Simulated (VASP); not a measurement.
Input of a VASP 6.6.1 run:

The input INCAR:

```
SYSTEM = Zr
  PREC = Accurate
  ENCUT = 520
  EDIFF = 1E-6
  ISMEAR = -1
  SIGMA = 0.1
  LREAL = .FALSE.
  LASPH = .TRUE.
  NELM = 60
  ALGO = Normal
  ISIF = 2
  LWAVE = .FALSE.
  LCHARG = .FALSE.
  GGA = PE
  NBANDS = 25
```

The input KPOINTS:

```
regular mesh
0
G
  8 8 11
  0 0 0
```

The input POSCAR:

```
Zr
1.0
    4.8364696089      0.0000000000      0.0000000000
   -2.4182348044      4.1885055459      0.0000000000
    0.0000000000      0.0000000000      3.0134352854
Zr
3
Direct
    0.0000000000      1.0000000000      1.0000000000
    0.3333333333      0.6666666667      0.5000000000
    0.6666666667      0.3333333333      0.5000000000
```

Potentials or basis: VASP PAW PBE potentials, release 64 (Zr_sv).

Launch:

```bash
$ cat potpaw_PBE.64/Zr_sv/POTCAR > POTCAR
$ mpirun -np 1 vasp_std > vasp.out
```

Problem. Estimate the pressure.

Solution. 15.2 GPa.

Problem. Predict the band gap on the k mesh.

Solution. Zero (bands 18 and 19 overlap by 0.70 eV).

Stress tensor (GPa, compression positive):
```
15.22  0.00  0.00
 0.00 15.22  0.00
 0.00  0.00 15.31
```

Caveat: the cell stands under pressure.

Timing: the PBE single point behind this (3 atoms in its input) took 56 s of wall time on one MPI rank of Intel Xeon 8481C. The host was shared with other jobs.
